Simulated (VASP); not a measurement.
Wanted: the native input for a VASP 6.6.1 run.

* Task: single point
* Functional: PBE
* Potentials or basis: VASP PAW PBE potentials, release 64 (Al, H)
* Cutoff: 520 eV
* k mesh: 9 × 3 × 1
* Occupations: gaussian, width 0.1 eV
* Spin: no spin polarisation
* Dipole correction: yes
* Further INCAR settings: ALGO = Normal; EDIFF = 1e-06; NBANDS = 25

The structure of Al9H lies in POSCAR:

```
Al9H
1.0
    2.8543223330      0.0000000000      0.0000000000
   -1.4271611665      9.7033329366      0.0000000000
    0.0000000000      0.0000000000     21.7902708969
Al H
9 1
Direct
    0.5324485604      0.0648971207      0.1835681630
    0.6709687938      0.3419375876      0.2292758741
    0.2986728405      0.5973456810      0.2384174163
    0.9263768872      0.8527537744      0.2475589585
    0.0639738222      0.1277383808      0.2937147080
    0.1995905480      0.4042696935      0.3452583266
    0.8288544886      0.6597110299      0.3524478004
    0.4526361687      0.9111292155      0.3607640453
    0.5925232094      0.1814597089      0.4034034702
    1.2175232094      0.8064597089      0.4350689783
```

These files were run (other wordings do the same):

INCAR

```
ALGO     = Normal         # electronic algorithm
DIPOL    = 0.5 0.5 0.309
EDIFF    = 1E-6           # SCF threshold, eV
ENCUT    = 520            # plane-wave cutoff, eV
GGA      = PE             # functional
IDIPOL   = 3            
ISIF     = 2              # what is computed and relaxed
ISMEAR   = 0              # smearing method
LASPH    = T              # aspherical terms in the spheres
LCHARG   = F              # write CHGCAR
LDIPOL   = T            
LREAL    = F              # projectors in reciprocal space
LWAVE    = F              # write WAVECAR
NBANDS   = 25             # bands
NELM     = 100            # most SCF steps
PREC     = Accurate       # precision mode
SIGMA    = 0.1            # smearing width, eV
```

KPOINTS

```
k-points
0
Gamma
  9 3 1
```

Potentials or basis: VASP PAW PBE potentials, release 64 (Al, H).

Launch:

```sh
$ cat potpaw_PBE.64/Al/POTCAR potpaw_PBE.64/H/POTCAR > POTCAR
$ mpirun -np 1 vasp_std > vasp.out
```

It gave:

```
Largest force          : 1.469 eV/Å
Band gap on the k mesh : zero (bands 14 and 15 overlap by 0.63 eV)
```

Wall time 5 min on 1 thread of AMD EPYC 9R45 96-Core Processor (Zen 5), with other jobs on the host, peak memory 0.65 GiB.
